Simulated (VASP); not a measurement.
# Zn in VASP: a series of runs

The runs below take Zn through single point, with PBE, r2SCAN+D4.

Everything below comes from runs of VASP 6.6.1. Logs are shortened: lines on timing, memory, paths and dates and some standing lists are left out, and cuts for length are marked.

## 1. The cell of the first run

The cell holds a slab with vacuum, 1 atom: a = 2.555 Å, b = 2.555 Å, c = 23.800 Å, α = 90.00°, β = 90.00°, γ = 120.00°.

## 2. Single point, PBE

Contents of INCAR:

```
SYSTEM = Zn
PREC     = Accurate       ! precision mode
ENCUT    = 400            ! plane-wave cutoff, eV
EDIFF    = 1E-6           ! SCF threshold, eV
ISMEAR   = -1             ! smearing method
SIGMA    = 0.03           ! smearing width, eV
LREAL    = .FALSE.        ! projectors in reciprocal space
LASPH    = .TRUE.         ! aspherical terms in the spheres
NELM     = 120            ! most SCF steps
ALGO     = Normal         ! electronic algorithm
ISIF     = 2              ! what is computed and relaxed
LWAVE    = .FALSE.        ! write WAVECAR
LCHARG   = .TRUE.         ! write CHGCAR
LDIPOL   = .TRUE.       
IDIPOL   = 3            
DIPOL    = 0.5 0.5 0.462
GGA      = PE             ! functional
LELF     = .TRUE.         ! ELF
LVHAR    = .TRUE.       
LVACPOTAV= .TRUE.       
NBANDS   = 12             ! bands
GGA_COMPAT= .FALSE.      
NELMDL   = -8
```

Contents of KPOINTS:

```
Automatic mesh
0
G
  15 15 1
  0 0 0
```

Contents of POSCAR:

```
Zn
1.0
    2.5548326712      0.0000000000      0.0000000000
   -1.2774163356      2.2125499957      0.0000000000
    0.0000000000      0.0000000000     23.8000000000
Zn
1
Direct
    0.0000000000      0.0000000000      0.4621848739
```

Potentials or basis: VASP PAW PBE potentials, release 64 (Zn).

Started as:

```
$ cat potpaw_PBE.64/Zn/POTCAR > POTCAR
$ mpirun -np 1 vasp_std > vasp.out
```

OUTCAR:

```text
SYSTEM = Zn
   PREC = Accurate
   ENCUT = 400
   EDIFF = 1E-6
   ISMEAR = -1
   LREAL = .FALSE.
   LASPH = .TRUE.
   NELM = 120
   ISIF = 2
   GGA = PE
   NELMDL = -8

 ion  position               nearest neighbor table
   1  0.000  0.000  0.462-

  LATTYP: Found a hexagonal cell.
 ALAT       =     2.5548326712
 C/A-ratio  =     9.3156785837

  Lattice vectors:

 A1 = (   2.5548326712,   0.0000000000,   0.0000000000)
 A2 = (  -1.2774163356,   2.2125499957,   0.0000000000)
 A3 = (   0.0000000000,   0.0000000000,  23.8000000000)

Analysis of symmetry for initial positions (statically):
=====================================================================
 Subroutine PRICEL returns:
 Original cell was already a primitive cell.

 Routine SETGRP: Setting up the symmetry group for a
 hexagonal supercell.

 Subroutine GETGRP returns: Found 24 space group operations
 (whereof 12 operations were pure point group operations)
 out of a pool of 24 trial point group operations.

The static configuration has the point symmetry C_6v.
 The point group associated with its full space group is D_6h.

Analysis of symmetry for dynamics (positions and initial velocities):
=====================================================================
 Subroutine PRICEL returns:
 Original cell was already a primitive cell.

 Routine SETGRP: Setting up the symmetry group for a
 hexagonal supercell.

 Subroutine GETGRP returns: Found 24 space group operations
 (whereof 12 operations were pure point group operations)
 out of a pool of 24 trial point group operations.

The dynamic configuration has the point symmetry C_6v.
 The point group associated with its full space group is D_6h.

 Subroutine INISYM returns: Found 24 space group operations
 (whereof 12 operations are pure point group operations),
 and found     1 'primitive' translations

----------------------------------------------------------------------------------------

                                     Primitive cell

  volume of cell :     134.5341

  direct lattice vectors                    reciprocal lattice vectors
     2.554832671  0.000000000  0.000000000     0.391415067  0.225983594  0.000000000
    -1.277416336  2.212549996  0.000000000     0.000000000  0.451967188  0.000000000
     0.000000000  0.000000000 23.800000000     0.000000000  0.000000000  0.042016807

  length of vectors
     2.554832671  2.554832671 23.800000000     0.451967188  0.451967188  0.042016807

  position of ions in fractional coordinates (direct lattice)
     0.000000000  0.000000000  0.462184874

[... 82 lines left out ...]
   ISYM   =      2    0-nonsym 1-usesym 2-fastsym
   POTIM  = 0.5000    time-step for ionic-motion
   TEBEG  =    0.0;   TEEND  =   0.0 temperature during run
   PSTRESS=    0.0 pullay stress
   NELECT =      12.0000    total number of electrons
   NUPDOWN=      -1.0000    fix difference up-down
   EMIN   =  10.00;   EMAX   =-10.00  energy-range for DOS
   EFERMI =   0.00;   METHOD = LEGACY
   ISMEAR =    -1;   SIGMA  =   0.03  broadening in eV -4-tet -1-fermi 0-gaus
   EFERMI_NEDOS =   21; number of points for ismear=-14 and -15
   IALGO  =     38    algorithm
   IMIX   =      4    mixing-type and parameters
     AMIX     =   0.40;   BMIX     =  1.00
     AMIX_MAG =   1.60;   BMIX_MAG =  1.00
  volume/ion in A,a.u.               =     134.53       907.88
  Fermi-wavevector in a.u.,A,eV,Ry     =   0.731461  1.382261  7.279592  0.535035
  Thomas-Fermi vector in A             =   1.823683
   LORBIT       =      0    0 simple, 1 ext, 2 COOP (PROOUT), +10 PAW based schemes
   GGA     = PE    functional components
   LHFCALC =     F    Hartree Fock is set to
   AEXX    =    0.0000 exact exchange contribution
   IVDW    =     0    specifies the selected vdW correction
   LEPSILON=     F    determine dielectric tensor
   LRPA    =     F    only Hartree local field effects (RPA)
 non-spin polarized calculation
  energy-cutoff  :      400.00
  volume of cell :      134.53
 maximum number of plane-waves:      2472
 NGX is ok and might be reduce to    18
   NGX =  9   NGY =  9   NGZ = 77

 dipolmoment           0.000000      0.000000     -0.000043 electrons x Angstroem

 number of electron      11.9999990 magnetization

 dipolmoment           0.000000      0.000000      0.000001 electrons x Angstroem

 Free energy of the ion-electron system (eV)
  ---------------------------------------------------
  ext. energy  EPLUGINS =         0.00000000
  ---------------------------------------------------
  free energy    TOTEN  =        -0.81998901 eV

  energy without entropy =       -0.81907103  energy(sigma->0) =       -0.81953002

 E-fermi :  -3.1739     XC(G=0):  -1.9947

 val. band max:       -3.5823850253   @ k =   0.1333   0.0000   0.0000
 cond. band min:      -3.1019979090   @ k =   0.1333   0.0667   0.0000
 fundamental gap:      0.4803871164
 Fermi energy:        -3.1739349072

 k-point     1 :       0.0000    0.0000    0.0000
  band No.  band energies     occupation
      1     -12.0050      2.00000
      2     -10.5215      2.00000
      3     -10.5215      2.00000
      4      -9.9834      2.00000
      5      -9.9834      2.00000
      6      -9.9147      2.00000
      7      -4.2516      2.00000
      8       0.0149      0.00000
      9       0.6592      0.00000
     10       0.8834      0.00000
     11       1.6410      0.00000
     12       1.8869      0.00000
[... 331 lines left out ...]
 k-point    24 :       0.4000    0.2000    0.0000
  band No.  band energies     occupation
      1     -10.9562      2.00000
      2     -10.6957      2.00000
      3     -10.3180      2.00000
      4     -10.1220      2.00000
      5     -10.0635      2.00000
      6      -2.3965      0.00000
      7      -0.9256      0.00000
      8       3.9331      0.00000
      9       4.6690      0.00000
     10       5.9421      0.00000
     11       8.4037      0.00000
     12       8.6653      0.00000

 [... further k-points ...]
[... 5 lines left out ...]
  --------------------------------------------------------------------------------------
  -------------------------------------------------------------------------------------
  Total       -0.0009418     -0.0009418     -0.0575198      0.0000000      0.0000000      0.0000000
  in kB       -0.0112163     -0.0112163     -0.6850082      0.0000000      0.0000000      0.0000000
  external PRESSURE =      -0.2358136 kB  Pullay stress =       0.0000000 kB

 VOLUME and BASIS-vectors are now :
 -----------------------------------------------------------------------------
  energy-cutoff  :      400.00
  volume of cell :      134.53
      direct lattice vectors                 reciprocal lattice vectors
     2.554832671  0.000000000  0.000000000     0.391415067  0.225983594  0.000000000
    -1.277416336  2.212549996  0.000000000     0.000000000  0.451967188  0.000000000
     0.000000000  0.000000000 23.800000000     0.000000000  0.000000000  0.042016807

 POSITION                                       TOTAL-FORCE (eV/Angst)
 -----------------------------------------------------------------------------------
      0.00000      0.00000     11.00000         0.000000      0.000000      0.000000
 -----------------------------------------------------------------------------------
    total drift:                               -0.000000     -0.000000     -0.000237

  FREE ENERGIE OF THE ION-ELECTRON SYSTEM (eV)
  ---------------------------------------------------
  free  energy   TOTEN  =        -0.8199890145 eV

  energy  without entropy=       -0.8190710300  energy(sigma->0) =       -0.81953002

 vacuum level on the upper side and lower side of the slab         0.796         0.796
```

OSZICAR:

```text
N       E                     dE             d eps       ncg     rms          rms(c)
DAV:   1     0.416934833039E+02    0.41693E+02   -0.44115E+03   648   0.640E+02
DAV:   2     0.481921522270E+00   -0.41212E+02   -0.39609E+02   800   0.166E+02
DAV:   3    -0.906148644763E+00   -0.13881E+01   -0.13870E+01   788   0.348E+01
[... 13 lines left out ...]
DAV:  17    -0.819956178108E+00   -0.27934E-04   -0.25872E-06   732   0.148E-02    0.169E-03
DAV:  18    -0.819979887425E+00   -0.23709E-04   -0.15379E-06   716   0.463E-03    0.553E-04
DAV:  19    -0.819985609132E+00   -0.57217E-05   -0.20065E-07   716   0.457E-03    0.584E-04
DAV:  20    -0.819988189812E+00   -0.25807E-05   -0.96609E-08   712   0.282E-03    0.993E-05
DAV:  21    -0.819989014502E+00   -0.82469E-06   -0.20348E-08   608   0.501E-04
   1 F= -.81998901E+00 E0= -.81953002E+00  d E =-.917984E-03
```

It took 24 s on 1 thread of Intel Xeon 6975P-C (Granite Rapids), shared host; peak memory 0.21 GiB.

Results:

- Free energy: -0.8200 eV
- Band gap on the k mesh: zero (band 6 reaches -0.25 eV, above the bottom of band 7 at -4.25 eV)

Levels at points of the mesh, in eV from the Fermi level:
```
           k point  band 3  band 4  band 5  band 6  band 7  band 8  band 9  band 10
(0.00, 0.00, 0.00)   -7.35   -6.81   -6.81   -6.74   -1.08    3.19    3.83     4.06
```

## 3. Single point, PBE

Contents of INCAR:

```
SYSTEM = Zn
PREC = Accurate
ENCUT = 400
EDIFF = 1E-6
ISMEAR = -1
SIGMA = 0.03
LREAL = .FALSE.
LASPH = .TRUE.
NELM = 120
ALGO = Normal
ISIF = 2
LWAVE = .FALSE.
LCHARG = .FALSE.
LDIPOL = .TRUE.
IDIPOL = 3
DIPOL = 0.5 0.5 0.462
GGA = PE
NBANDS = 12
GGA_COMPAT = .FALSE.
NELMDL = -8
```

KPOINTS is that of step 2.

POSCAR, as its differences from that of step 2:

```diff
@@ -8,2 +8,2 @@
 Direct
-    0.0000000000      0.0000000000      0.4621848739
+    0.0000000000      0.0000000000      0.4621848740
```

Potentials or basis: VASP PAW PBE potentials, release 64 (Zn).

Started as:

```
$ cat potpaw_PBE.64/Zn/POTCAR > POTCAR
$ mpirun -np 1 vasp_std > vasp.out
```

OUTCAR:

```text
SYSTEM = Zn
   PREC = Accurate
   ENCUT = 400
   EDIFF = 1E-6
   ISMEAR = -1
   LREAL = .FALSE.
   LASPH = .TRUE.
   NELM = 120
   ISIF = 2
   GGA = PE
   NELMDL = -8

 ion  position               nearest neighbor table
   1  0.000  0.000  0.462-

  LATTYP: Found a hexagonal cell.
 ALAT       =     2.5548326712
 C/A-ratio  =     9.3156785837

  Lattice vectors:

[... 552 lines left out ...]

 vacuum level on the upper side and lower side of the slab       (xc-potential included)        -0.004        -0.005

  FORCE on cell =-STRESS in cart. coord.  units (eV):
  Direction    XX          YY          ZZ          XY          YZ          ZX
  --------------------------------------------------------------------------------------
  -------------------------------------------------------------------------------------
  Total       -0.0009418     -0.0009418     -0.0575198      0.0000000     -0.0000000      0.0000000
  in kB       -0.0112165     -0.0112165     -0.6850082      0.0000000     -0.0000000      0.0000000
  external PRESSURE =      -0.2358137 kB  Pullay stress =       0.0000000 kB

 VOLUME and BASIS-vectors are now :
 -----------------------------------------------------------------------------
  energy-cutoff  :      400.00
  volume of cell :      134.53
      direct lattice vectors                 reciprocal lattice vectors
     2.554832671  0.000000000  0.000000000     0.391415067  0.225983594  0.000000000
    -1.277416336  2.212549996  0.000000000     0.000000000  0.451967188  0.000000000
     0.000000000  0.000000000 23.800000000     0.000000000  0.000000000  0.042016807

 POSITION                                       TOTAL-FORCE (eV/Angst)
 -----------------------------------------------------------------------------------
      0.00000      0.00000     11.00000         0.000000     -0.000000      0.000000
 -----------------------------------------------------------------------------------
    total drift:                               -0.000000     -0.000000     -0.000237

  FREE ENERGIE OF THE ION-ELECTRON SYSTEM (eV)
  ---------------------------------------------------
  free  energy   TOTEN  =        -0.8199890143 eV

  energy  without entropy=       -0.8190710298  energy(sigma->0) =       -0.81953002

 vacuum level on the upper side and lower side of the slab         0.791         0.791
```

OSZICAR:

```text
N       E                     dE             d eps       ncg     rms          rms(c)
DAV:   1     0.416934832924E+02    0.41693E+02   -0.44115E+03   648   0.640E+02
DAV:   2     0.481921520116E+00   -0.41212E+02   -0.39609E+02   800   0.166E+02
DAV:   3    -0.906148644916E+00   -0.13881E+01   -0.13870E+01   788   0.348E+01
[... 13 lines left out ...]
DAV:  17    -0.819956178086E+00   -0.27934E-04   -0.25872E-06   732   0.148E-02    0.169E-03
DAV:  18    -0.819979887410E+00   -0.23709E-04   -0.15379E-06   716   0.463E-03    0.553E-04
DAV:  19    -0.819985608781E+00   -0.57214E-05   -0.20065E-07   716   0.457E-03    0.584E-04
DAV:  20    -0.819988189745E+00   -0.25810E-05   -0.96608E-08   712   0.282E-03    0.993E-05
DAV:  21    -0.819989014262E+00   -0.82452E-06   -0.20347E-08   608   0.501E-04
   1 F= -.81998901E+00 E0= -.81953002E+00  d E =-.917984E-03
```

stdout:

```text
POSCAR found type information on POSCAR Zn
 POSCAR found :  1 types and       1 ions
 scaLAPACK will be used
 LDA part: xc-table for (Slater+PW92), standard interpolation
 POSCAR, INCAR and KPOINTS ok, starting setup
 FFT: planning ... GRIDC
 FFT: planning ... GRID_SOFT
 FFT: planning ... GRID
 WAVECAR not read
 entering main loop
```

It took 26 s on 1 thread of Intel Xeon 6975P-C (Granite Rapids), shared host; peak memory 0.21 GiB.

Results:

- Free energy: -0.8200 eV
- Band gap on the k mesh: zero (band 6 reaches -0.25 eV, above the bottom of band 7 at -4.25 eV)

Levels at points of the mesh, in eV from the Fermi level:
| k point | band 3 | band 4 | band 5 | band 6 | band 7 | band 8 | band 9 | band 10 |
| --- | --- | --- | --- | --- | --- | --- | --- | --- |
| (0.00, 0.00, 0.00) | -7.35 | -6.81 | -6.81 | -6.74 | -1.08 | 3.19 | 3.83 | 4.06 |

(Part 1 of 2 ends here.)
